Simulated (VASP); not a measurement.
# AlN (P6_3mc) in VASP: notebook

Aim: see how the results for AlN move with the level of theory and the settings. Levels: LDA, revPBE. Tasks: single point.

All numbers are computed with VASP 6.6.1; they aren't measurements. Logs are shortened: lines on timing, memory, paths and dates and some standing lists are left out, and cuts for length are marked.

**1. The cell of the first run**

The structure is hexagonal, space group P6_3mc (No. 186). Conventional cell: a = 3.110 Å, b = 3.110 Å, c = 4.982 Å, α = 90.00°, β = 90.00°, γ = 120.00°. Within 2.5 Å of Al (site symmetry 3m) lie 4 N at 1.89 to 1.90 Å. N (site symmetry 3m) has 4 Al at 1.89 to 1.90 Å within 2.5 Å.

**2. Single point, LDA**

The input, INCAR:

```
  PREC = Accurate
  ENCUT = 600
  EDIFF = 1E-6
  ISMEAR = 0
  SIGMA = 0.05
  LREAL = F
  LASPH = T
  NELM = 120
  ALGO = Normal
  ISIF = 2
  LWAVE = F
  LCHARG = F
  NBANDS = 16
  GGA_COMPAT = F
```

The input, KPOINTS:

```
Automatic mesh
0
Gamma
  8 8 6
```

The input, POSCAR:

```
AlN
1.0
    3.1097521679      0.0000000000      0.0000000000
   -1.5548760839      2.6931243768      0.0000000000
    0.0000000000      0.0000000000      4.9820002678
Al N
2 2
Direct
    0.3333333333      0.6666666667      0.0016668456
    0.6666666667      0.3333333333      0.5016668456
    0.3333333333      0.6666666667      0.3833331544
    0.6666666667      0.3333333333      0.8833331544
```

Potentials or basis: VASP PAW LDA potentials, release 64 (Al, N).

Started as:

```bash
cat potpaw_LDA.64/Al/POTCAR potpaw_LDA.64/N/POTCAR > POTCAR
mpirun -np 1 vasp_std > vasp.out
```

OUTCAR:

```text
PREC = Accurate
   ENCUT = 600
   EDIFF = 1E-6
   ISMEAR = 0
   LREAL = F
   LASPH = T
   NELM = 120
   ISIF = 2

 ion  position               nearest neighbor table
   1  0.333  0.667  0.002-   4 1.89   4 1.89   4 1.89   3 1.90   2 3.07   2 3.07   2 3.07   2 3.07
                             2 3.07   2 3.07
   2  0.667  0.333  0.502-   3 1.89   3 1.89   3 1.89   4 1.90   1 3.07   1 3.07   1 3.07   1 3.07
                             1 3.07   1 3.07
   3  0.333  0.667  0.383-   2 1.89   2 1.89   2 1.89   1 1.90
   4  0.667  0.333  0.883-   1 1.89   1 1.89   1 1.89   2 1.90

  LATTYP: Found a hexagonal cell.
 ALAT       =     3.1097521679
 C/A-ratio  =     1.6020570125

  Lattice vectors:

 A1 = (   3.1097521679,   0.0000000000,   0.0000000000)
 A2 = (  -1.5548760839,   2.6931243768,   0.0000000000)
 A3 = (   0.0000000000,   0.0000000000,   4.9820002678)

Analysis of symmetry for initial positions (statically):
=====================================================================
 Subroutine PRICEL returns:
 Original cell was already a primitive cell.

 Routine SETGRP: Setting up the symmetry group for a
 hexagonal supercell.

 Subroutine GETGRP returns: Found 12 space group operations
 (whereof  6 operations were pure point group operations)
 out of a pool of 24 trial point group operations.

The static configuration has the point symmetry C_3v.
 The point group associated with its full space group is C_6v.

Analysis of symmetry for dynamics (positions and initial velocities):
=====================================================================
 Subroutine PRICEL returns:
 Original cell was already a primitive cell.

 Routine SETGRP: Setting up the symmetry group for a
 hexagonal supercell.

 Subroutine GETGRP returns: Found 12 space group operations
 (whereof  6 operations were pure point group operations)
 out of a pool of 24 trial point group operations.

The dynamic configuration has the point symmetry C_3v.
 The point group associated with its full space group is C_6v.

 Subroutine INISYM returns: Found 12 space group operations
 (whereof  6 operations are pure point group operations),
 and found     1 'primitive' translations

----------------------------------------------------------------------------------------

                                     Primitive cell

  volume of cell :      41.7240

  direct lattice vectors                    reciprocal lattice vectors
     3.109752168  0.000000000  0.000000000     0.321569034  0.185657968  0.000000000
    -1.554876084  2.693124377  0.000000000     0.000000000  0.371315936  0.000000000
     0.000000000  0.000000000  4.982000268     0.000000000  0.000000000  0.200722591

  length of vectors
     3.109752168  3.109752168  4.982000268     0.371315936  0.371315936  0.200722591

  position of ions in fractional coordinates (direct lattice)
     0.333333333  0.666666667  0.001666846
     0.666666667  0.333333333  0.501666846
     0.333333333  0.666666667  0.383333154
     0.666666667  0.333333333  0.883333154

  ion indices of the primitive-cell ions
   primitive index   ion index
                 1           1
                 2           2
                 3           3
                 4           4

----------------------------------------------------------------------------------------

 KPOINTS: Automatic mesh

Automatic generation of k-mesh.
 Grid dimensions read from file:
 generate k-points for:    8    8    6

 Generating k-lattice:

  Cartesian coordinates                     Fractional coordinates (reciprocal lattice)
     0.040196129  0.023207246  0.000000000     0.125000000  0.000000000  0.000000000
     0.000000000  0.046414492  0.000000000     0.000000000  0.125000000  0.000000000
     0.000000000  0.000000000  0.033453765     0.000000000  0.000000000  0.166666667

  Length of vectors
     0.046414492  0.046414492  0.033453765

  Shift w.r.t. Gamma in fractional coordinates (k-lattice)
     0.000000000  0.000000000  0.000000000

 Subroutine IBZKPT returns following result:
 ===========================================

 Found     40 irreducible k-points:

 Following reciprocal coordinates:
            Coordinates               Weight
  0.000000  0.000000  0.000000      1.000000
  0.125000 -0.000000  0.000000      6.000000
  0.250000 -0.000000  0.000000      6.000000
  0.375000 -0.000000  0.000000      6.000000
  0.500000 -0.000000  0.000000      3.000000
  0.125000  0.125000  0.000000      6.000000
[... 16 lines left out ...]
  0.250000 -0.000000  0.333333     12.000000
  0.375000 -0.000000  0.333333     12.000000
 [... further k-points ...]
   k-points           NKPTS =     40   k-points in BZ     NKDIM =     40   number of bands    NBANDS=     16
   number of dos      NEDOS =    301   number of ions     NIONS =      4
   total plane-waves  NPLWV =  31360
   dimension x,y,z NGX =    28 NGY =   28 NGZ =   40
   dimension x,y,z NGXF=    56 NGYF=   56 NGZF=   80
   ions per type =               2   2
   NGX,Y,Z   is equivalent  to a cutoff of  14.97, 14.97, 13.35 a.u.
   NGXF,Y,Z  is equivalent  to a cutoff of  29.94, 29.94, 26.70 a.u.
 SYSTEM =  unknown system
   PREC   = accura    normal or accurate (medium, high low for compatibility)
   ISTART =      0    job   : 0-new  1-cont  2-samecut
   ICHARG =      2    charge: 1-file 2-atom 10-const
   ISPIN  =      1    spin polarized calculation?
   LNONCOLLINEAR =      F non collinear calculations
   LSORBIT =      F    spin-orbit coupling
   LASPH  =      T    aspherical Exc in radial PAW
   ENCUT  =  600.0 eV  44.10 Ry    6.64 a.u.   6.21  6.21  9.95*2*pi/ulx,y,z
   NELM   =    120;   NELMIN=  2; NELMDL= -5     # of ELM steps
   EDIFF  = 0.1E-05   stopping-criterion for ELM
   LREAL  =      F    real-space projection
   EDIFFG = 0.1E-04   stopping-criterion for IOM
   NSW    =      0    number of steps for IOM
   IBRION =     -1    ionic relax: 0-MD 1-quasi-New 2-CG
   NFREE  =      0    steps in history (QN), initial steepest desc. (CG)
   ISIF   =      2    stress and relaxation
   ISYM   =      2    0-nonsym 1-usesym 2-fastsym
   POTIM  = 0.5000    time-step for ionic-motion
   TEBEG  =    0.0;   TEEND  =   0.0 temperature during run
   PSTRESS=    0.0 pullay stress
   NELECT =      16.0000    total number of electrons
   NUPDOWN=      -1.0000    fix difference up-down
   EMIN   =  10.00;   EMAX   =-10.00  energy-range for DOS
   EFERMI =   0.00;   METHOD = LEGACY
   ISMEAR =     0;   SIGMA  =   0.05  broadening in eV -4-tet -1-fermi 0-gaus
   EFERMI_NEDOS =   21; number of points for ismear=-14 and -15
   IALGO  =     38    algorithm
   IMIX   =      4    mixing-type and parameters
     AMIX     =   0.40;   BMIX     =  1.00
     AMIX_MAG =   1.60;   BMIX_MAG =  1.00
  volume/ion in A,a.u.               =      10.43        70.39
  Fermi-wavevector in a.u.,A,eV,Ry     =   1.189377  2.247597 19.247040  1.414617
  Thomas-Fermi vector in A             =   2.325486
   LORBIT       =      0    0 simple, 1 ext, 2 COOP (PROOUT), +10 PAW based schemes
   GGA     = CA    functional components
   LHFCALC =     F    Hartree Fock is set to
   AEXX    =    0.0000 exact exchange contribution
   IVDW    =     0    specifies the selected vdW correction
   LEPSILON=     F    determine dielectric tensor
   LRPA    =     F    only Hartree local field effects (RPA)
 non-spin polarized calculation
 Gauss-broadening in eV      SIGMA  =   0.05
  energy-cutoff  :      600.00
  volume of cell :       41.72
 maximum number of plane-waves:      1412
 NGX is ok and might be reduce to    28

 number of electron      16.0000000 magnetization

 Free energy of the ion-electron system (eV)
  ---------------------------------------------------
  ext. energy  EPLUGINS =         0.00000000
  ---------------------------------------------------
  free energy    TOTEN  =       -32.83392193 eV

  energy without entropy =      -32.83392193  energy(sigma->0) =      -32.83392193

 E-fermi :   6.1032     XC(G=0): -11.2500

 val. band max:        5.8982322293   @ k =   0.0000   0.0000   0.0000
 cond. band min:      10.1384586936   @ k =   0.0000   0.0000   0.0000
 fundamental gap:      4.2402264643
 Fermi energy:         6.1031945364

 k-point     1 :       0.0000    0.0000    0.0000
  band No.  band energies     occupation
      1      -9.1361      2.00000
      2      -6.9146      2.00000
      3      -0.1545      2.00000
      4       5.0325      2.00000
      5       5.0325      2.00000
      6       5.6864      2.00000
[... 8 lines left out ...]
     15      18.8331      0.00000
     16      18.8331      0.00000

 k-point     2 :       0.1250   -0.0000    0.0000
  band No.  band energies     occupation
      1      -8.9338      2.00000
      2      -6.8002      2.00000
      3       0.0826      2.00000
      4       4.1540      2.00000
      5       4.7863      2.00000
      6       4.8690      2.00000
[... 8 lines left out ...]
     15      18.5639      0.00000
     16      18.7979      0.00000

 k-point     3 :       0.2500   -0.0000    0.0000
  band No.  band energies     occupation
      1      -8.3677      2.00000
      2      -6.5291      2.00000
      3       0.7646      2.00000
      4       2.4163      2.00000
      5       3.4335      2.00000
      6       4.3162      2.00000
[... 8 lines left out ...]
     15      17.8166      0.00000
     16      18.9993      0.00000

 k-point     4 :       0.3750   -0.0000    0.0000
  band No.  band energies     occupation
      1      -7.5961      2.00000
      2      -6.3327      2.00000
      3       0.9552      2.00000
      4       1.7652      2.00000
      5       2.2106      2.00000
      6       3.9340      2.00000
[... 8 lines left out ...]
     15      18.0077      0.00000
     16      20.5432      0.00000

 k-point     5 :       0.5000   -0.0000    0.0000
  band No.  band energies     occupation
      1      -7.1002      2.00000
      2      -6.3799      2.00000
      3       0.3993      2.00000
      4       1.6962      2.00000
      5       2.5197      2.00000
      6       3.7918      2.00000
[... 8 lines left out ...]
     15      18.5581      0.00000
     16      20.7844      0.00000

 k-point     6 :       0.1250    0.1250    0.0000
  band No.  band energies     occupation
      1      -8.5487      2.00000
      2      -6.6059      2.00000
      3       0.5431      2.00000
      4       3.2093      2.00000
      5       3.4058      2.00000
      6       4.6424      2.00000
[... 8 lines left out ...]
     15      18.3023      0.00000
     16      18.9636      0.00000
[... 267 lines left out ...]
 k-point    21 :       0.0000    0.0000    0.3333
  band No.  band energies     occupation
      1      -8.7123      2.00000
      2      -7.6491      2.00000
      3       1.2241      2.00000
      4       4.0101      2.00000
      5       5.1888      2.00000
      6       5.1888      2.00000
[... 8 lines left out ...]
     15      17.7504      0.00000
     16      17.7504      0.00000

 k-point    22 :       0.1250   -0.0000    0.3333
  band No.  band energies     occupation
      1      -8.5210      2.00000
      2      -7.4953      2.00000
      3       1.3243      2.00000
      4       3.6560      2.00000
      5       4.5005      2.00000
      6       4.9847      2.00000
[... 8 lines left out ...]
     15      17.9838      0.00000
     16      18.1304      0.00000

 k-point    23 :       0.2500   -0.0000    0.3333
  band No.  band energies     occupation
      1      -7.9933      2.00000
      2      -7.0964      2.00000
      3       1.3233      2.00000
      4       2.4477      2.00000
      5       3.4667      2.00000
      6       4.5720      2.00000
[... 8 lines left out ...]
     15      18.0840      0.00000
     16      18.9426      0.00000

 k-point    24 :       0.3750   -0.0000    0.3333
  band No.  band energies     occupation
      1      -7.3049      2.00000
      2      -6.6726      2.00000
      3       0.5720      2.00000
      4       1.2260      2.00000
      5       3.4471      2.00000
      6       4.2227      2.00000
[... 8 lines left out ...]
     15      17.9532      0.00000
     16      19.8375      0.00000

 [... further k-points ...]
[... 5 lines left out ...]
  --------------------------------------------------------------------------------------
  -------------------------------------------------------------------------------------
  Total       -1.0117616     -1.0117616     -0.9902881     -0.0000000      0.0000000      0.0000000
  in kB      -38.8510557    -38.8510557    -38.0264856     -0.0000000      0.0000000      0.0000000
  external PRESSURE =     -38.5761990 kB  Pullay stress =       0.0000000 kB

 VOLUME and BASIS-vectors are now :
 -----------------------------------------------------------------------------
  energy-cutoff  :      600.00
  volume of cell :       41.72
      direct lattice vectors                 reciprocal lattice vectors
     3.109752168  0.000000000  0.000000000     0.321569034  0.185657968  0.000000000
    -1.554876084  2.693124377  0.000000000     0.000000000  0.371315936  0.000000000
     0.000000000  0.000000000  4.982000268     0.000000000  0.000000000  0.200722591

 POSITION                                       TOTAL-FORCE (eV/Angst)
 -----------------------------------------------------------------------------------
     -0.00000      1.79542      0.00830         0.000000      0.000000      0.000512
      1.55488      0.89771      2.49930         0.000000      0.000000      0.000512
     -0.00000      1.79542      1.90977         0.000000     -0.000000     -0.000512
      1.55488      0.89771      4.40077        -0.000000      0.000000     -0.000512
 -----------------------------------------------------------------------------------
    total drift:                               -0.000000      0.000000      0.000714

  FREE ENERGIE OF THE ION-ELECTRON SYSTEM (eV)
  ---------------------------------------------------
  free  energy   TOTEN  =       -32.8339219329 eV

  energy  without entropy=      -32.8339219329  energy(sigma->0) =      -32.83392193
```

It took 45 s on 1 thread of Intel Xeon 8259CL, shared host; peak memory 0.16 GiB.

What came out:

- Free energy: -32.8339 eV
- Pressure: -3.9 GPa
- Band gap on the k mesh: 4.24 eV

Caveat: the cell stands under tension. LDA gaps usually lie below the measured ones, often by a third to a half.

**3. Single point, LDA (10.41 Å³/atom)**

The input, INCAR:

```
  PREC = Accurate
  ENCUT = 600
  EDIFF = 1E-6
  ISMEAR = 0
  SIGMA = 0.05
  LREAL = False
  LASPH = True
  NELM = 120
  ALGO = Normal
  ISIF = 2
  LWAVE = False
  LCHARG = False
  NBANDS = 16
  GGA_COMPAT = False
```

The input, KPOINTS:

```
regular mesh
0
Gamma
  8 8 6
```

The input, POSCAR:

```
AlN
1.0
    3.1081796303      0.0000000000      0.0000000000
   -1.5540898151      2.6917625194      0.0000000000
    0.0000000000      0.0000000000      4.9790381070
Al N
2 2
Direct
    0.3333333333      0.6666666667      0.0016443551
    0.6666666667      0.3333333333      0.5016443551
    0.3333333333      0.6666666667      0.3833556449
    0.6666666667      0.3333333333      0.8833556449
```

Potentials or basis: VASP PAW LDA potentials, release 64 (Al, N).

Started as:

```bash
cat potpaw_LDA.64/Al/POTCAR potpaw_LDA.64/N/POTCAR > POTCAR
mpirun -np 1 vasp_std > vasp.out
```

Run time: 42 s. Hardware: 1 thread of Intel Xeon 8259CL, shared host; peak memory 0.16 GiB.

It converged, with:

```
Free energy            : -32.8354 eV
Pressure               : -3.5 GPa
Band gap on the k mesh : 4.25 eV
```

Levels at points of the mesh, in eV from the valence-band top:
```tsv
k point	band 5	band 6	band 7	band 8	band 9	band 10	band 11	band 12
(0.00, 0.00, 0.00)	-0.87	-0.21	-0.21	0.00	4.25	6.57	10.50	10.97
(0.50, 0.00, 0.00)	-3.38	-2.11	-1.81	-0.70	5.67	5.68	8.10	10.16
(0.00, 0.00, 0.50)	-0.55	-0.55	-0.55	-0.55	6.44	6.44	10.16	10.16
(0.50, 0.00, 0.50)	-1.48	-1.48	-1.38	-1.38	5.20	5.20	9.09	9.09
```

Caveat: the cell stands under tension. A k mesh can miss the band edges.

(Continued in part 2 of 2.)
